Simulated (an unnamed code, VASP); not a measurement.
# One calculation of WS2, two programs

```
W S
1.0
     3.18321    0.00000    0.00000
    -1.59160    2.75674    0.00000
     0.00000    0.00000   23.43208
W S
2 4
Direct
  0.66667 0.33333 0.36268
  0.33333 0.66667 0.63732
  0.66667 0.33333 0.70318
  0.33333 0.66667 0.42856
  0.66667 0.33333 0.57144
  0.33333 0.66667 0.29682
```

Alike in both runs: task single point; functional PBE; k mesh 7 × 7 × 2; occupations fermi-dirac, width 0.05 eV; no spin polarisation.

```csv
,VASP,unnamed code
version,VASP 6.6.1,unnamed code
potentials or method,"VASP PAW PBE potentials, release 64 (W_sv, S)",unnamed-code PAW
plane-wave cutoff (eV),520,420
valence electrons in the cell,52,52
```

|  | VASP | unnamed code | unnamed code less VASP |
| --- | --- | --- | --- |
| gap on the k mesh at the Fermi level (eV) | 1.63 | 1.62 | -0.010 |
| least direct gap on the mesh (eV) | 2.40 | 2.40 | -0.002 |
| rms of the force components (eV/Å) | 0.268 | 0.267 | -0.0013 |

Atom by atom the forces differ by 0.001 eV/Å (rms over components).

Spin-orbit coupling is off throughout. Noted on the unnamed code's run: odd divisions of the mesh miss points on the zone boundary, where band edges often lie, so the gap on the mesh can be too wide.

How long it took:

|  | VASP | unnamed code |
| --- | --- | --- |
| wall time | not given | 5.2 s |
| run on | 1 core | 2 threads |
| processor | Intel Xeon Platinum 8259CL (Skylake/Cascade Lake) | Intel Xeon at 2.7 GHz |
| launch command | `mpirun -np 1 vasp_std > vasp.out` | `dft run input.yaml --threads 2 --pin off --max-ram 5632MiB --backend cpu --events-out ev --progress --plain --runs-dir out` |

Each run was timed once on a host shared with other jobs, which can slow it. A time includes anything else that the run computed. The unnamed code was a development build.
